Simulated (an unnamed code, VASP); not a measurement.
## Two plane-wave programs on SnS2

File INCAR:

```
SYSTEM = SnS2
PREC = Accurate ; ENCUT = 500
EDIFF = 1E-6 ; ISMEAR = 0
SIGMA = 0.01 ; LREAL = .False.
LASPH = .True. ; NELM = 120
ALGO = Normal ; ISIF = 2
LWAVE = .False. ; LCHARG = .False.
GGA = PS ; NBANDS = 20
GGA_COMPAT = .False.
```

Contents of KPOINTS:

```
regular mesh
0
Gamma
  6 6 4
  0 0 0
```

File POSCAR:

```
SnS2
1.0
    3.6084187222      0.0000000000      0.0000000000
   -1.8042093611      3.1249822766      0.0000000000
    0.0000000000      0.0000000000      5.8186867442
Sn S
1 2
Direct
    0.0000000000      0.0000000000      0.0000000000
    0.3333333333      0.6666666667      0.2500000000
    0.6666666667      0.3333333333      0.7500000000
```

Input for the unnamed code:

```yaml
crystal:
  lattice:
    - [3.6084187222376696, 0.0, 0.0]
    - [-1.8042093611188348, 3.1249822766143716, 0.0]
    - [0.0, 0.0, 5.818686744185394]
  atoms:
    - { symbol: Sn, position: [0.0, 0.0, 0.0] }
    - { symbol: S, position: [0.3333333333333333, 0.6666666666666666, 0.25] }
    - { symbol: S, position: [0.6666666666666666, 0.3333333333333333, 0.75] }
basis:
  ecutwfc: 500.0
kpoints:
  mp_grid:
    grid: [6, 6, 4]
hamiltonian:
  xc: pbesol
  pseudopotentials:
    kind: paw
scf:
  occupations:
    method: fixed
output:
  stress: true
```

Alike in both runs: task single point; functional PBEsol; k mesh 6 × 6 × 4; no spin polarisation.

|  | VASP | unnamed code |
| --- | --- | --- |
| version | VASP 6.6.1 | unnamed code |
| potentials or method | VASP PAW PBE potentials, release 64 (Sn_d, S), cutoff 500 eV | plane waves, PAW |
| occupations | gaussian, width 0.01 eV | fixed |
| valence electrons in the cell | 26 | 26 |

```tsv
	VASP	unnamed code	unnamed code less VASP
pressure (GPa)	3.4	3.5	+0.07
traceless stress, the component that is largest in VASP (GPa)	-0.11	-0.13	-0.020
```

VASP's potentials were made for PBE, not for PBEsol.
